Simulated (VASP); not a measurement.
## InSbTe3: relaxation of cell and atoms with PBE

Crystal: InSbTe3.

```xyz
5
Lattice="-2.9011 3.1136 4.8447 2.9011 -3.1136 4.8447 2.9011 3.1136 -4.8447" Properties=species:S:1:pos:R:3 pbc="T T T"
In    0.0000    0.0000    0.0000
Sb    0.0000    0.0000    4.8447
Te    0.0000    3.1136    1.4579
Te    2.9011    0.0000    3.3868
Te    2.9011    0.0000    0.0000
```

The cell was generated, and may not be a known phase.

```
Program                : VASP 6.6.1
Task                   : relaxation of cell and atoms
Functional             : PBE
Potentials or basis    : VASP PAW PBE potentials, release 64 (In_d, Sb, Te)
Cutoff                 : 600 eV
k mesh                 : 10 × 10 × 10
Occupations            : gaussian, width 0.1 eV
Spin                   : no spin polarisation
Dipole correction      : no
Further INCAR settings : ALGO = Fast; EDIFF = 1e-06; IBRION = 2; EDIFFG = -0.01; NSW = 100; ISIF = 3
```

```yaml
Relaxed_volume: 35.09 Å³/atom
Relaxed_cell: a = 6.475 Å, b = 6.475 Å, c = 6.475 Å, α = 126.33°, β = 123.54°, γ = 81.67°
Space_group_after_relaxing_to_0.1_Å: Immm (No. 71)
Energy_gained_by_relaxing: 3.0 meV/atom
Ionic_steps: 9
Pressure_after_relaxing: 0.0 GPa
Band_gap_on_the_k_mesh: zero (bands 18 and 19 overlap by 1.05 eV)
```

Step by step:
```tsv
step	energy change (eV)	largest force (eV/Å)	pressure (GPa)	volume (Å³)
1	0.0000	0.0277	-0.13	175.04
2	-0.0116	0.0919	-0.04	174.32
3	-0.0123	0.1086	0.00	174.10
4	-0.0135	0.0579	0.06	174.06
5	-0.0137	0.0279	0.09	174.03
6	-0.0142	0.0287	0.01	174.60
7	-0.0144	0.0297	-0.09	175.36
8	-0.0147	0.0164	-0.05	175.40
9	-0.0149	0.0007	0.00	175.45
```

Final structure:
```
In Sb Te
1.0
    -2.92284    3.06310    4.89931
     2.92284   -3.06310    4.89931
     2.92284    3.06310   -4.89931
In Sb Te
1 1 3
Direct
  0.00000 0.00000 0.00000
  0.50000 0.50000 0.00000
  0.64768 0.14768 0.50000
  0.35232 0.85232 0.50000
  0.00000 0.50000 0.50000
```

Levels at points of the mesh, in eV from the Fermi level:
```tsv
k point	band 16	band 17	band 18	band 19	band 20	band 21
(0.00, 0.00, 0.00)	-2.55	-1.85	-1.69	-0.53	2.70	3.11
(0.50, 0.00, 0.00)	-1.24	-1.17	-0.87	-0.52	0.55	1.25
(0.00, 0.50, 0.00)	-1.04	-0.75	-0.14	0.72	1.37	1.77
(0.50, 0.50, 0.00)	-1.38	-0.63	-0.43	0.02	1.80	1.82
(0.50, 0.50, 0.50)	-2.39	-0.98	-0.59	-0.41	2.16	2.31
```

Run time: 49 min on 4 MPI ranks on Oxide Virtual Turin-like Processor, on a shared host, peak memory 1.1 GiB a rank.

Caveat: spin-orbit coupling is left out, which moves the levels of the heavy elements.
